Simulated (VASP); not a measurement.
Set up this calculation in VASP 6.6.1, as the native input.

| Quantity | Value |
| --- | --- |
| Task | single point |
| Functional | PBE |
| Potentials or basis | VASP PAW PBE potentials, release 64 (Zn, P) |
| Cutoff | 520 eV |
| k mesh | 5 × 5 × 1 |
| Occupations | fermi-dirac, width 0.05 eV |
| Spin | no spin polarisation |
| Dipole correction | no |
| Further INCAR settings | ALGO = Normal; EDIFF = 1e-07; NBANDS = 86 |

The structure of Zn12P lies in POSCAR:

```
Zn12P
1.0
    5.3200000000      0.0000000000      0.0000000000
    2.6600000000      4.6072550000      0.0000000000
    0.0000000000      0.0000000000     15.9369600000
Zn P
12 1
Direct
    0.0000000000      0.0000000000      0.0627472241
    0.5000000000      0.0000000000      0.0627472241
   -0.0000000543      0.5000001085      0.0627472241
    0.4999999457      0.5000001085      0.0627472241
   -0.1740418484      0.3264186593      0.2159687293
    0.3314590233      0.3305109007      0.2143107594
   -0.1706934047      0.8306544786      0.2155574212
    0.3261729788      0.8266062981      0.2166066803
   -0.0023543787      0.0025922160      0.3840078032
    0.4749431548      0.0226249687      0.3596985874
    0.0178511266      0.4786157918      0.3566854657
    0.5054443623      0.5102259371      0.3803715389
    0.7860741988      0.7794786701      0.4694992019
```

One way to write it, as run:

INCAR

```
SYSTEM = Zn12P
PREC = Accurate ; ENCUT = 520
EDIFF = 1E-7 ; ISMEAR = -1
SIGMA = 0.05 ; LREAL = .FALSE.
LASPH = .TRUE. ; NELM = 60
ALGO = Normal ; ISIF = 2
LWAVE = .FALSE. ; LCHARG = .TRUE.
GGA = PE ; LELF = .TRUE.
LVHAR = .TRUE. ; NBANDS = 86
```

KPOINTS

```
regular mesh
0
G
  5 5 1
  0 0 0
```

Potentials or basis: VASP PAW PBE potentials, release 64 (Zn, P).

The run is started by

```console
$ cat potpaw_PBE.64/Zn/POTCAR potpaw_PBE.64/P/POTCAR > POTCAR
$ mpirun -np 1 vasp_std > vasp.out
```

Results of the run:

| Item | Value |
| --- | --- |
| Largest force | 0.230 eV/Å |
| Band gap on the k mesh | zero (an odd number of electrons rules out a gap without spin polarisation) |

Caveat: there is no dipole correction, which matters where the two faces differ.

It took 19 min on 1 thread of Intel(R) Xeon(R) Processor (Emerald Rapids), on a shared host, peak memory 0.64 GiB.
